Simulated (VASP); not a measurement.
# As in VASP: single point with PBE+D3(BJ)

Aim: the single point of As with PBE+D3(BJ).

All numbers are computed with VASP 6.6.1; they aren't measurements. Logs are shortened: lines on timing, memory, paths and dates and some standing lists are left out, and cuts for length are marked.

### 1 The cell of the first run

The cell holds a slab with vacuum, 2 atoms: a = 3.707 Å, b = 3.707 Å, c = 22.220 Å, α = 90.00°, β = 90.00°, γ = 120.00°.

### 2 Single point, PBE+D3(BJ)

INCAR reads:

```
SYSTEM = As
PREC = Accurate ; ENCUT = 400
EDIFF = 1E-6 ; ISMEAR = 0
SIGMA = 0.04 ; LREAL = .FALSE.
LASPH = .TRUE. ; NELM = 120
ALGO = Normal ; ISIF = 2
LWAVE = .FALSE. ; LCHARG = .FALSE.
LDIPOL = .TRUE. ; IDIPOL = 3
DIPOL = 0.5 0.5 0.623 ; GGA = PE
IVDW = 12 ; NBANDS = 12
GGA_COMPAT = .FALSE. ; NELMDL = -8
```

KPOINTS reads:

```
Automatic mesh
0
G
  12 12 1
  0 0 0
```

POSCAR reads:

```
As
1.0
    3.7069206755      0.0000000000      0.0000000000
   -1.8534603378      3.2102874748      0.0000000000
    0.0000000000      0.0000000000     22.2200000000
As
2
Direct
    0.0000000000      0.0000000000      0.5926554991
    0.6666666667      0.3333333333      0.6538514972
```

Potentials or basis: VASP PAW PBE potentials, release 64 (As).

Launch:

```sh
> cat potpaw_PBE.64/As/POTCAR > POTCAR
> mpirun -np 1 vasp_std > vasp.out
```

OUTCAR:

```text
SYSTEM = As
   PREC = Accurate
   ENCUT = 400
   EDIFF = 1E-6
   ISMEAR = 0
   LREAL = .FALSE.
   LASPH = .TRUE.
   NELM = 120
   ISIF = 2
   GGA = PE
   IVDW = 12
   NELMDL = -8
 IVDW          = 12

 ion  position               nearest neighbor table
   1  0.000  0.000  0.593-   2 2.54   2 2.54   2 2.54
   2  0.667  0.333  0.654-   1 2.54   1 2.54   1 2.54

  LATTYP: Found a hexagonal cell.
 ALAT       =     3.7069206755
 C/A-ratio  =     5.9941935491

  Lattice vectors:

 A1 = (   3.7069206755,   0.0000000000,   0.0000000000)
 A2 = (  -1.8534603378,   3.2102874748,   0.0000000000)
 A3 = (   0.0000000000,   0.0000000000,  22.2200000000)

Analysis of symmetry for initial positions (statically):
=====================================================================
 Subroutine PRICEL returns:
 Original cell was already a primitive cell.

 Routine SETGRP: Setting up the symmetry group for a
 hexagonal supercell.

 Subroutine GETGRP returns: Found 12 space group operations
 (whereof  6 operations were pure point group operations)
 out of a pool of 24 trial point group operations.

The static configuration has the point symmetry C_3v.
 The point group associated with its full space group is D_3d.

Analysis of symmetry for dynamics (positions and initial velocities):
=====================================================================
 Subroutine PRICEL returns:
 Original cell was already a primitive cell.

 Routine SETGRP: Setting up the symmetry group for a
 hexagonal supercell.

 Subroutine GETGRP returns: Found 12 space group operations
 (whereof  6 operations were pure point group operations)
 out of a pool of 24 trial point group operations.

The dynamic configuration has the point symmetry C_3v.
 The point group associated with its full space group is D_3d.

 Subroutine INISYM returns: Found 12 space group operations
 (whereof  6 operations are pure point group operations),
 and found     1 'primitive' translations

----------------------------------------------------------------------------------------

                                     Primitive cell

  volume of cell :     264.4242

  direct lattice vectors                    reciprocal lattice vectors
     3.706920676  0.000000000  0.000000000     0.269765686  0.155749292  0.000000000
    -1.853460338  3.210287475  0.000000000     0.000000000  0.311498583  0.000000000
     0.000000000  0.000000000 22.220000000     0.000000000  0.000000000  0.045004500

  length of vectors
     3.706920676  3.706920676 22.220000000     0.311498583  0.311498583  0.045004500

  position of ions in fractional coordinates (direct lattice)
     0.000000000  0.000000000  0.592655499
     0.666666667  0.333333333  0.653851497

  ion indices of the primitive-cell ions
   primitive index   ion index
                 1           1
                 2           2

----------------------------------------------------------------------------------------

 KPOINTS: Automatic mesh

Automatic generation of k-mesh.
 Grid dimensions read from file:
 generate k-points for:   12   12    1

 Generating k-lattice:

  Cartesian coordinates                     Fractional coordinates (reciprocal lattice)
     0.022480474  0.012979108  0.000000000     0.083333333  0.000000000  0.000000000
     0.000000000  0.025958215  0.000000000     0.000000000  0.083333333  0.000000000
     0.000000000  0.000000000  0.045004500     0.000000000  0.000000000  1.000000000

  Length of vectors
     0.025958215  0.025958215  0.045004500

  Shift w.r.t. Gamma in fractional coordinates (k-lattice)
     0.000000000  0.000000000  0.000000000

 Subroutine IBZKPT returns following result:
 ===========================================

 Found     19 irreducible k-points:

 Following reciprocal coordinates:
            Coordinates               Weight
  0.000000  0.000000  0.000000      1.000000
  0.083333  0.000000  0.000000      6.000000
  0.166667  0.000000  0.000000      6.000000
  0.250000  0.000000  0.000000      6.000000
  0.333333  0.000000  0.000000      6.000000
  0.416667  0.000000  0.000000      6.000000
[... 11 lines left out ...]
  0.333333  0.250000  0.000000     12.000000
  0.333333  0.333333  0.000000      2.000000
   k-points           NKPTS =     19   k-points in BZ     NKDIM =     19   number of bands    NBANDS=     12
   number of dos      NEDOS =    301   number of ions     NIONS =      2
   total plane-waves  NPLWV =  86400
   dimension x,y,z NGX =    24 NGY =   24 NGZ =  150
   dimension x,y,z NGXF=    48 NGYF=   48 NGZF=  300
   ions per type =               2
   NGX,Y,Z   is equivalent  to a cutoff of  10.76, 10.76, 11.22 a.u.
   NGXF,Y,Z  is equivalent  to a cutoff of  21.53, 21.53, 22.45 a.u.
 SYSTEM =  As
   PREC   = accura    normal or accurate (medium, high low for compatibility)
   ISTART =      0    job   : 0-new  1-cont  2-samecut
   ICHARG =      2    charge: 1-file 2-atom 10-const
   ISPIN  =      1    spin polarized calculation?
   LNONCOLLINEAR =      F non collinear calculations
   LSORBIT =      F    spin-orbit coupling
   LASPH  =      T    aspherical Exc in radial PAW
   ENCUT  =  400.0 eV  29.40 Ry    5.42 a.u.   6.05  6.05 36.24*2*pi/ulx,y,z
   NELM   =    120;   NELMIN=  2; NELMDL= -8     # of ELM steps
   EDIFF  = 0.1E-05   stopping-criterion for ELM
   LREAL  =      F    real-space projection
   EDIFFG = 0.1E-04   stopping-criterion for IOM
   NSW    =      0    number of steps for IOM
   IBRION =     -1    ionic relax: 0-MD 1-quasi-New 2-CG
   NFREE  =      0    steps in history (QN), initial steepest desc. (CG)
   ISIF   =      2    stress and relaxation
   ISYM   =      2    0-nonsym 1-usesym 2-fastsym
   POTIM  = 0.5000    time-step for ionic-motion
   TEBEG  =    0.0;   TEEND  =   0.0 temperature during run
   PSTRESS=    0.0 pullay stress
   NELECT =      10.0000    total number of electrons
   NUPDOWN=      -1.0000    fix difference up-down
   EMIN   =  10.00;   EMAX   =-10.00  energy-range for DOS
   EFERMI =   0.00;   METHOD = LEGACY
   ISMEAR =     0;   SIGMA  =   0.04  broadening in eV -4-tet -1-fermi 0-gaus
   EFERMI_NEDOS =   21; number of points for ismear=-14 and -15
   IALGO  =     38    algorithm
   IMIX   =      4    mixing-type and parameters
     AMIX     =   0.40;   BMIX     =  1.00
     AMIX_MAG =   1.60;   BMIX_MAG =  1.00
  volume/ion in A,a.u.               =     132.21       892.21
  Fermi-wavevector in a.u.,A,eV,Ry     =   0.549508  1.038420  4.108410  0.301960
  Thomas-Fermi vector in A             =   1.580670
   LORBIT       =      0    0 simple, 1 ext, 2 COOP (PROOUT), +10 PAW based schemes
   GGA     = PE    functional components
   LHFCALC =     F    Hartree Fock is set to
   AEXX    =    0.0000 exact exchange contribution
   IVDW    =    12    specifies the selected vdW correction
   LEPSILON=     F    determine dielectric tensor
   LRPA    =     F    only Hartree local field effects (RPA)
 non-spin polarized calculation
 Gauss-broadening in eV      SIGMA  =   0.04
  energy-cutoff  :      400.00
  volume of cell :      264.42
 maximum number of plane-waves:      4872
   NGX = 13   NGY = 13   NGZ = 73

 dipolmoment           0.000000      0.000000     -0.000001 electrons x Angstroem

 number of electron      10.0000002 magnetization

 dipolmoment           0.000000      0.000000      0.000003 electrons x Angstroem

 Free energy of the ion-electron system (eV)
  ---------------------------------------------------
  ext. energy  EPLUGINS =         0.00000000
  ---------------------------------------------------
  free energy    TOTEN  =        -9.30219202 eV

  energy without entropy =       -9.30219202  energy(sigma->0) =       -9.30219202

 E-fermi :  -3.8116     XC(G=0):  -2.2980

 val. band max:       -3.9911707993   @ k =   0.1667   0.0833   0.0000
 cond. band min:      -2.4022323877   @ k =   0.0000   0.0000   0.0000
 fundamental gap:      1.5889384116
 Fermi energy:        -3.8115647132

 k-point     1 :       0.0000    0.0000    0.0000
  band No.  band energies     occupation
      1     -16.9699      2.00000
      2     -10.8016      2.00000
      3      -4.1037      2.00000
      4      -4.1037      2.00000
      5      -4.0718      2.00000
      6      -2.4022      0.00000
      7      -0.5796      0.00000
      8      -0.5796      0.00000
      9       1.1190      0.00000
     10       1.3176      0.00000
     11       1.9268      0.00000
     12       2.3987      0.00000

 k-point     2 :       0.0833    0.0000    0.0000
  band No.  band energies     occupation
      1     -16.8848      2.00000
      2     -10.8123      2.00000
      3      -4.9195      2.00000
      4      -4.2855      2.00000
      5      -4.0416      2.00000
      6      -1.7405      0.00000
      7      -0.7042      0.00000
      8      -0.3802      0.00000
      9       1.2286      0.00000
     10       1.4219      0.00000
     11       2.0278      0.00000
     12       2.5006      0.00000

 k-point     3 :       0.1667    0.0000    0.0000
  band No.  band energies     occupation
      1     -16.6323      2.00000
      2     -10.8926      2.00000
      3      -6.0685      2.00000
      4      -4.6952      2.00000
      5      -3.9939      2.00000
      6      -1.7750      0.00000
      7      -0.1409      0.00000
      8       0.0346      0.00000
      9       1.5235      0.00000
     10       1.7235      0.00000
     11       2.3131      0.00000
     12       2.7936      0.00000
[... 211 lines left out ...]
 k-point    18 :       0.3333    0.2500    0.0000
  band No.  band energies     occupation
      1     -14.2980      2.00000
      2     -13.1573      2.00000
      3      -7.7853      2.00000
      4      -6.0994      2.00000
      5      -5.2393      2.00000
      6      -1.3686      0.00000
      7       0.2763      0.00000
      8       0.6792      0.00000
      9       3.7112      0.00000
     10       4.4138      0.00000
     11       4.6065      0.00000
     12       4.9043      0.00000

 k-point    19 :       0.3333    0.3333    0.0000
  band No.  band energies     occupation
      1     -13.7189      2.00000
      2     -13.7189      2.00000
      3      -7.9898      2.00000
      4      -5.6561      2.00000
      5      -5.6561      2.00000
      6      -1.5794      0.00000
      7       0.7020      0.00000
      8       0.7020      0.00000
      9       4.1679      0.00000
     10       4.6687      0.00000
     11       4.6687      0.00000
     12       5.5310      0.00000

------------------------ aborting loop because EDIFF is reached ----------------------------------------

 vacuum level on the upper side and lower side of the slab       (xc-potential included)        -0.008        -0.008

 Edisp (eV)   -0.39289

 E8    (eV) :    -0.1785

  FORCE on cell =-STRESS in cart. coord.  units (eV):
  Direction    XX          YY          ZZ          XY          YZ          ZX
  --------------------------------------------------------------------------------------
  -------------------------------------------------------------------------------------
  Total      -1.46838    -1.46838     0.13765     0.00000    -0.00000     0.00000
  in kB      -8.89711    -8.89711     0.83401     0.00000    -0.00000     0.00000
  external pressure =       -5.65 kB  Pullay stress =        0.00 kB

 VOLUME and BASIS-vectors are now :
 -----------------------------------------------------------------------------
  energy-cutoff  :      400.00
  volume of cell :      264.42
      direct lattice vectors                 reciprocal lattice vectors
     3.706920676  0.000000000  0.000000000     0.269765686  0.155749292  0.000000000
    -1.853460338  3.210287475  0.000000000     0.000000000  0.311498583  0.000000000
     0.000000000  0.000000000 22.220000000     0.000000000  0.000000000  0.045004500

 POSITION                                       TOTAL-FORCE (eV/Angst)
 -----------------------------------------------------------------------------------
      0.00000      0.00000     13.16881         0.000000      0.000000     -0.107401
      1.85346      1.07010     14.52858         0.000000     -0.000000      0.107401
 -----------------------------------------------------------------------------------
    total drift:                               -0.000000      0.000000      0.000018

  FREE ENERGIE OF THE ION-ELECTRON SYSTEM (eV)
  ---------------------------------------------------
  free  energy   TOTEN  =        -9.6950827132 eV

  energy  without entropy=       -9.6950827132  energy(sigma->0) =       -9.69508271

 vacuum level on the upper side and lower side of the slab         1.601         1.601
```

Run time: 66 s. Hardware: 1 thread of Intel Xeon 8481C, shared host; peak memory 0.29 GiB.

What came out:

| Property | Result |
| --- | --- |
| Free energy | -9.6951 eV |
| Largest force | 0.107 eV/Å |
| Band gap on the k mesh | 1.59 eV (least direct gap 1.67 eV) |
| Dispersion energy per atom | -0.196 eV |

Forces in eV/Å, atoms in the order of the input:
```
As   0.000  0.000 -0.107
As   0.000  0.000  0.107
```
